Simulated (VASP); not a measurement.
# InGaSe in VASP: further runs

The runs below take InGaSe through single point, with PBE.

Everything below comes from runs of VASP 6.6.1. Logs are shortened: lines on timing, memory, paths and dates and some standing lists are left out, and cuts for length are marked.

## Step 1: The cell of the first run

It takes space group P4/mmm (No. 123, tetragonal). The conventional cell has a = 4.109 Å, b = 4.109 Å, c = 5.482 Å, α = 90.00°, β = 90.00°, γ = 90.00°. In (site symmetry 4/mmm) has 2 Ga at 2.74 Å and 4 Se at 2.91 Å within 3.6 Å. Ga (site symmetry 4/mmm) has 2 In at 2.74 Å within 3.6 Å. Se (site symmetry 4/mmm) has 4 In at 2.91 Å within 3.8 Å.

The cell was generated, and may not be a known phase.

## Step 2: Single point, PBE

Contents of INCAR:

```
ALGO     = Normal         # electronic algorithm
EDIFF    = 1E-6           # SCF threshold, eV
ENCUT    = 500            # plane-wave cutoff, eV
GGA      = PE             # functional
GGA_COMPAT= F            
ISIF     = 2              # what is computed and relaxed
ISMEAR   = 0              # smearing method
LASPH    = T              # aspherical terms in the spheres
LCHARG   = F              # write CHGCAR
LREAL    = F              # projectors in reciprocal space
LWAVE    = F              # write WAVECAR
NBANDS   = 23             # bands
NELM     = 120            # most SCF steps
PREC     = Accurate       # precision mode
SIGMA    = 0.15           # smearing width, eV
```

Contents of KPOINTS:

```
k-points
0
Gamma
  4 4 3
```

Contents of POSCAR:

```
InGaSe
1.0
    4.1094061951      0.0000000000      0.0000000000
    0.0000000000      4.1094061951      0.0000000000
    0.0000000000      0.0000000000      5.4816368507
In Ga Se
1 1 1
Direct
    0.5000000000      0.5000000000      0.5000000000
    0.5000000000      0.5000000000      0.0000000000
    0.0000000000      0.0000000000      0.5000000000
```

Potentials or basis: VASP PAW PBE potentials, release 64 (In_d, Ga_d, Se).

Started as:

```sh
$ cat potpaw_PBE.64/In_d/POTCAR potpaw_PBE.64/Ga_d/POTCAR potpaw_PBE.64/Se/POTCAR > POTCAR
$ mpirun -np 1 vasp_std > vasp.out
```

OUTCAR:

```text
EDIFF = 1E-6
   ENCUT = 500
   GGA = PE
   ISIF = 2
   ISMEAR = 0
   LASPH = T
   LREAL = F
   NELM = 120
   PREC = Accurate

 ion  position               nearest neighbor table
   1  0.500  0.500  0.500-   2 2.74   2 2.74   3 2.91   3 2.91   3 2.91   3 2.91
   2  0.500  0.500  0.000-   1 2.74   1 2.74
   3  0.000  0.000  0.500-   1 2.91   1 2.91   1 2.91   1 2.91

  LATTYP: Found a simple tetragonal cell.
 ALAT       =     4.1094061951
 C/A-ratio  =     1.3339243167

  Lattice vectors:

 A1 = (   4.1094061951,   0.0000000000,   0.0000000000)
 A2 = (   0.0000000000,   4.1094061951,   0.0000000000)
 A3 = (   0.0000000000,   0.0000000000,   5.4816368507)

Analysis of symmetry for initial positions (statically):
=====================================================================
 Subroutine PRICEL returns:
 Original cell was already a primitive cell.

 Routine SETGRP: Setting up the symmetry group for a
 simple tetragonal supercell.

 Subroutine GETGRP returns: Found 16 space group operations
 (whereof 16 operations were pure point group operations)
 out of a pool of 16 trial point group operations.

The static configuration has the point symmetry D_4h.

Analysis of symmetry for dynamics (positions and initial velocities):
=====================================================================
 Subroutine PRICEL returns:
 Original cell was already a primitive cell.

 Routine SETGRP: Setting up the symmetry group for a
 simple tetragonal supercell.

 Subroutine GETGRP returns: Found 16 space group operations
 (whereof 16 operations were pure point group operations)
 out of a pool of 16 trial point group operations.

The dynamic configuration has the point symmetry D_4h.

 Subroutine INISYM returns: Found 16 space group operations
 (whereof 16 operations are pure point group operations),
 and found     1 'primitive' translations

----------------------------------------------------------------------------------------

                                     Primitive cell

  volume of cell :      92.5696

  direct lattice vectors                    reciprocal lattice vectors
     4.109406195  0.000000000  0.000000000     0.243344160  0.000000000  0.000000000
     0.000000000  4.109406195  0.000000000     0.000000000  0.243344160  0.000000000
     0.000000000  0.000000000  5.481636851     0.000000000  0.000000000  0.182427262

  length of vectors
     4.109406195  4.109406195  5.481636851     0.243344160  0.243344160  0.182427262

  position of ions in fractional coordinates (direct lattice)
     0.500000000  0.500000000  0.500000000
     0.500000000  0.500000000  0.000000000
     0.000000000  0.000000000  0.500000000

  ion indices of the primitive-cell ions
   primitive index   ion index
                 1           1
                 2           2
                 3           3

----------------------------------------------------------------------------------------

 KPOINTS: k-points

Automatic generation of k-mesh.
 Grid dimensions read from file:
 generate k-points for:    4    4    3

 Generating k-lattice:

  Cartesian coordinates                     Fractional coordinates (reciprocal lattice)
     0.060836040  0.000000000  0.000000000     0.250000000  0.000000000  0.000000000
     0.000000000  0.060836040  0.000000000     0.000000000  0.250000000  0.000000000
     0.000000000  0.000000000  0.060809087     0.000000000  0.000000000  0.333333333

  Length of vectors
     0.060836040  0.060836040  0.060809087

  Shift w.r.t. Gamma in fractional coordinates (k-lattice)
     0.000000000  0.000000000  0.000000000

 Subroutine IBZKPT returns following result:
 ===========================================

 Found     12 irreducible k-points:

 Following reciprocal coordinates:
            Coordinates               Weight
  0.000000  0.000000  0.000000      1.000000
  0.250000  0.000000  0.000000      4.000000
  0.500000  0.000000  0.000000      2.000000
  0.250000  0.250000  0.000000      4.000000
  0.500000  0.250000  0.000000      4.000000
  0.500000  0.500000  0.000000      1.000000
  0.000000  0.000000  0.333333      2.000000
  0.250000  0.000000  0.333333      8.000000
  0.500000  0.000000  0.333333      4.000000
  0.250000  0.250000  0.333333      8.000000
  0.500000  0.250000  0.333333      8.000000
  0.500000  0.500000  0.333333      2.000000
   k-points           NKPTS =     12   k-points in BZ     NKDIM =     12   number of bands    NBANDS=     23
   number of dos      NEDOS =    301   number of ions     NIONS =      3
   total plane-waves  NPLWV =  36000
   dimension x,y,z NGX =    30 NGY =   30 NGZ =   40
   dimension x,y,z NGXF=    60 NGYF=   60 NGZF=   80
   ions per type =               1   1   1
   NGX,Y,Z   is equivalent  to a cutoff of  12.14, 12.14, 12.13 a.u.
   NGXF,Y,Z  is equivalent  to a cutoff of  24.27, 24.27, 24.26 a.u.
 SYSTEM =  unknown system
   PREC   = accura    normal or accurate (medium, high low for compatibility)
   ISTART =      0    job   : 0-new  1-cont  2-samecut
   ICHARG =      2    charge: 1-file 2-atom 10-const
   ISPIN  =      1    spin polarized calculation?
   LNONCOLLINEAR =      F non collinear calculations
   LSORBIT =      F    spin-orbit coupling
   LASPH  =      T    aspherical Exc in radial PAW
   ENCUT  =  500.0 eV  36.75 Ry    6.06 a.u.   7.49  7.49  9.99*2*pi/ulx,y,z
   NELM   =    120;   NELMIN=  2; NELMDL= -5     # of ELM steps
   EDIFF  = 0.1E-05   stopping-criterion for ELM
   LREAL  =      F    real-space projection
   EDIFFG = 0.1E-04   stopping-criterion for IOM
   NSW    =      0    number of steps for IOM
   IBRION =     -1    ionic relax: 0-MD 1-quasi-New 2-CG
   NFREE  =      0    steps in history (QN), initial steepest desc. (CG)
   ISIF   =      2    stress and relaxation
   ISYM   =      2    0-nonsym 1-usesym 2-fastsym
   POTIM  = 0.5000    time-step for ionic-motion
   TEBEG  =    0.0;   TEEND  =   0.0 temperature during run
   PSTRESS=    0.0 pullay stress
   NELECT =      32.0000    total number of electrons
   NUPDOWN=      -1.0000    fix difference up-down
   EMIN   =  10.00;   EMAX   =-10.00  energy-range for DOS
   EFERMI =   0.00;   METHOD = LEGACY
   ISMEAR =     0;   SIGMA  =   0.15  broadening in eV -4-tet -1-fermi 0-gaus
   EFERMI_NEDOS =   21; number of points for ismear=-14 and -15
   IALGO  =     38    algorithm
   IMIX   =      4    mixing-type and parameters
     AMIX     =   0.40;   BMIX     =  1.00
     AMIX_MAG =   1.60;   BMIX_MAG =  1.00
  volume/ion in A,a.u.               =      30.86       208.23
  Fermi-wavevector in a.u.,A,eV,Ry     =   1.148952  2.171205 17.960936  1.320092
  Thomas-Fermi vector in A             =   2.285625
   LORBIT       =      0    0 simple, 1 ext, 2 COOP (PROOUT), +10 PAW based schemes
   GGA     = PE    functional components
   LHFCALC =     F    Hartree Fock is set to
   AEXX    =    0.0000 exact exchange contribution
   IVDW    =     0    specifies the selected vdW correction
   LEPSILON=     F    determine dielectric tensor
   LRPA    =     F    only Hartree local field effects (RPA)
 non-spin polarized calculation
 Gauss-broadening in eV      SIGMA  =   0.15
  energy-cutoff  :      500.00
  volume of cell :       92.57
 maximum number of plane-waves:      2379
 NGX is ok and might be reduce to    30

 number of electron      32.0000011 magnetization

 Free energy of the ion-electron system (eV)
  ---------------------------------------------------
  ext. energy  EPLUGINS =         0.00000000
  ---------------------------------------------------
  free energy    TOTEN  =        -8.80219435 eV

  energy without entropy =       -8.78198856  energy(sigma->0) =       -8.79209145

 E-fermi :   3.2714     XC(G=0):  -8.6499

 val. band max:        3.1402382299   @ k =   0.2500   0.2500   0.3333
 cond. band min:       3.3516357359   @ k =   0.2500   0.0000   0.0000
 fundamental gap:      0.2113975061
 Fermi energy:         3.2713865645

 k-point     1 :       0.0000    0.0000    0.0000
  band No.  band energies     occupation
      1     -12.2308      2.00000
      2     -12.2143      2.00000
      3     -12.2109      2.00000
      4     -12.1174      2.00000
      5     -12.1174      2.00000
      6     -11.1219      2.00000
[... 15 lines left out ...]
     22      11.3148      0.00000
     23      11.3148      0.00000

 k-point     2 :       0.2500    0.0000    0.0000
  band No.  band energies     occupation
      1     -12.2263      2.00000
      2     -12.2161      2.00000
      3     -12.2088      2.00000
      4     -12.1204      2.00000
      5     -12.1171      2.00000
      6     -11.0591      2.00000
[... 15 lines left out ...]
     22       9.7597      0.00000
     23      10.7185      0.00000

 k-point     3 :       0.5000    0.0000    0.0000
  band No.  band energies     occupation
      1     -12.2224      2.00000
      2     -12.2178      2.00000
      3     -12.2062      2.00000
      4     -12.1235      2.00000
      5     -12.1168      2.00000
      6     -11.0431      2.00000
[... 15 lines left out ...]
     22      11.1672      0.00000
     23      11.3762      0.00000

 k-point     4 :       0.2500    0.2500    0.0000
  band No.  band energies     occupation
      1     -12.2213      2.00000
      2     -12.2183      2.00000
      3     -12.2075      2.00000
      4     -12.1202      2.00000
      5     -12.1199      2.00000
      6     -11.1288      2.00000
[... 15 lines left out ...]
     22      10.1130      0.00000
     23      10.8586      0.00000

 k-point     5 :       0.5000    0.2500    0.0000
  band No.  band energies     occupation
      1     -12.2204      2.00000
      2     -12.2168      2.00000
      3     -12.2057      2.00000
      4     -12.1230      2.00000
      5     -12.1197      2.00000
      6     -11.1954      2.00000
[... 122 lines left out ...]
 k-point    10 :       0.2500    0.2500    0.3333
  band No.  band energies     occupation
      1     -12.2210      2.00000
      2     -12.2178      2.00000
      3     -12.1271      2.00000
      4     -12.1074      2.00000
      5     -12.1068      2.00000
      6     -11.1436      2.00000
[... 15 lines left out ...]
     22      10.5332      0.00000
     23      10.9426      0.00000

 k-point    11 :       0.5000    0.2500    0.3333
  band No.  band energies     occupation
      1     -12.2198      2.00000
      2     -12.2163      2.00000
      3     -12.1255      2.00000
      4     -12.1098      2.00000
      5     -12.1066      2.00000
      6     -11.1954      2.00000
[... 15 lines left out ...]
     22       9.5765      0.00000
     23      11.1377      0.00000

 k-point    12 :       0.5000    0.5000    0.3333
  band No.  band energies     occupation
      1     -12.2221      2.00000
      2     -12.2113      2.00000
      3     -12.1241      2.00000
      4     -12.1090      2.00000
      5     -12.1090      2.00000
      6     -11.3170      2.00000
[... 15 lines left out ...]
     22       9.7472      0.00000
     23      11.9648      0.00000

------------------------ aborting loop because EDIFF is reached ----------------------------------------

  FORCE on cell =-STRESS in cart. coord.  units (eV):
  Direction    XX          YY          ZZ          XY          YZ          ZX
  --------------------------------------------------------------------------------------
  -------------------------------------------------------------------------------------
  Total       -0.1565992     -0.1565992      0.3112539      0.0000000     -0.0000000      0.0000000
  in kB       -2.7103891     -2.7103891      5.3871235      0.0000000     -0.0000000      0.0000000
  external PRESSURE =      -0.0112182 kB  Pullay stress =       0.0000000 kB

 VOLUME and BASIS-vectors are now :
 -----------------------------------------------------------------------------
  energy-cutoff  :      500.00
  volume of cell :       92.57
      direct lattice vectors                 reciprocal lattice vectors
     4.109406195  0.000000000  0.000000000     0.243344160  0.000000000  0.000000000
     0.000000000  4.109406195  0.000000000     0.000000000  0.243344160  0.000000000
     0.000000000  0.000000000  5.481636851     0.000000000  0.000000000  0.182427262

 POSITION                                       TOTAL-FORCE (eV/Angst)
 -----------------------------------------------------------------------------------
      2.05470      2.05470      2.74082         0.000000      0.000000      0.000000
      2.05470      2.05470      0.00000         0.000000      0.000000      0.000000
      0.00000      0.00000      2.74082         0.000000      0.000000      0.000000
 -----------------------------------------------------------------------------------
    total drift:                                0.000000      0.000000     -0.000000

  FREE ENERGIE OF THE ION-ELECTRON SYSTEM (eV)
  ---------------------------------------------------
  free  energy   TOTEN  =        -8.8021943484 eV

  energy  without entropy=       -8.7819885565  energy(sigma->0) =       -8.79209145
```

Run time: 17 s. Hardware: 1 thread of Intel Xeon 8481C, shared host; peak memory 0.19 GiB.

Results:

| Item | Value |
| --- | --- |
| Free energy | -8.8022 eV |
| Pressure | 0.0 GPa |
| Band gap on the k mesh | zero (bands 16 and 17 overlap by 1.21 eV) |

Caveat: the k points lie up to 0.38 Å⁻¹ apart, too coarse for converged energies and pressures of a metal; spin-orbit coupling is left out, which moves the levels of the heavy elements.

(Continued in part 2 of 2.)

The gap in the log of VASP goes by the Fermi energy; the results here count the filled bands.